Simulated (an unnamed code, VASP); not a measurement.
# Two plane-wave programs on PbO2

The input POSCAR:

```
PbO2
1.0
    5.0331942957      0.0000000000      0.0000000000
    0.0000000000      5.0331942957      0.0000000000
    0.0000000000      0.0000000000      3.4413633276
Pb O
2 4
Direct
    0.0000000000      0.0000000000      0.0000000000
    0.5000000000      0.5000000000      0.5000000000
    0.3072128140      0.3072128140      0.0000000000
    0.1927871860      0.8072128140      0.5000000000
    0.8072128140      0.1927871860      0.5000000000
    0.6927871860      0.6927871860      0.0000000000
```

File INCAR.step1:

```
PREC     = Accurate       # precision mode
ENCUT    = 520            # plane-wave cutoff, eV
ISMEAR   = -1             # smearing method
SIGMA    = 0.02           # smearing width, eV
LREAL    = False          # projectors in reciprocal space
LASPH    = True           # aspherical terms in the spheres
NELM     = 100            # most SCF steps
NBANDS   = 35             # bands
GGA      = PE             # functional
ALGO     = Normal         # electronic algorithm
EDIFF    = 1E-4           # SCF threshold, eV
LWAVE    = True           # write WAVECAR
LCHARG   = False          # write CHGCAR
```

File INCAR.step2:

```
PREC     = Accurate       # precision mode
ENCUT    = 520            # plane-wave cutoff, eV
EDIFF    = 1E-7           # SCF threshold, eV
ISMEAR   = -1             # smearing method
SIGMA    = 0.02           # smearing width, eV
LREAL    = False          # projectors in reciprocal space
LASPH    = True           # aspherical terms in the spheres
NELM     = 100            # most SCF steps
ALGO     = Normal         # electronic algorithm
ISIF     = 2              # what is computed and relaxed
LWAVE    = False          # write WAVECAR
LCHARG   = False          # write CHGCAR
METAGGA  = R2SCAN         # meta-GGA
LMIXTAU  = True         
NBANDS   = 35             # bands
ISTART   = 1
```

File KPOINTS:

```
regular mesh
0
Gamma
  4 4 6
```

Input for the unnamed code:

```yaml
crystal:
  lattice:
    - [5.0331942957, 0.0, 0.0]
    - [0.0, 5.0331942957, 0.0]
    - [0.0, 0.0, 3.4413633276]
  atoms:
    - { symbol: Pb, position: [0.0, 0.0, 0.0] }
    - { symbol: Pb, position: [0.5, 0.5, 0.5] }
    - { symbol: O, position: [0.307212814, 0.307212814, 0.0] }
    - { symbol: O, position: [0.192787186, 0.807212814, 0.5] }
    - { symbol: O, position: [0.807212814, 0.192787186, 0.5] }
    - { symbol: O, position: [0.692787186, 0.692787186, 0.0] }
kpoints:
  mp_grid: { grid: [4, 4, 6] }
hamiltonian:
  xc: r2scan
scf:
  occupations: { method: fermi_dirac, width: 0.02 }
  n_extra_bands: 5
output:
  forces: true
  stress: true
  eigenvalues: true
```

Alike in both runs: task single point; functional r2SCAN; k mesh 4 × 4 × 6; occupations fermi-dirac, width 0.02 eV; no spin polarisation.

|  | VASP | unnamed code |
| --- | --- | --- |
| version | VASP 6.6.1 | unnamed code |
| potentials or method | VASP PAW PBE potentials, release 64 (Pb_d, O) | plane waves, PAW |
| plane-wave cutoff (eV) | 520 | 500 |
| valence electrons in the cell | 52 | 52 |

The unnamed code gave:

| Property | Result |
| --- | --- |
| pressure (GPa) | -4.2 |
| traceless stress, the component that is largest in VASP (GPa) | -0.87 |
| rms of the force components (eV/Å) | 0.033 |

**Question.** What did VASP give for the same quantities?

**Answer.** Pressure (GPa): -3.4; traceless stress, the component that is largest in VASP (GPa): -0.62; rms of the force components (eV/Å): 0.026.

VASP's potentials were made for PBE, not for r2SCAN. Atom by atom the forces differ by 0.007 eV/Å (rms over components). With one functional, cell and mesh, what is left measures potentials, basis and numerics.

Neither program's run includes spin-orbit coupling.

Run times:

- unnamed code: 10 s of wall time on 2 threads of an Arm Neoverse N1, started by `dft run input.yaml --threads 2 --pin off --max-ram 3686MiB --backend cpu --events-out ev --progress --plain --runs-dir out`.

Each run was timed once on a shared host, so it is rough. A time includes anything else that the run computed. The unnamed code was a development build. These times show the scale of the cost.
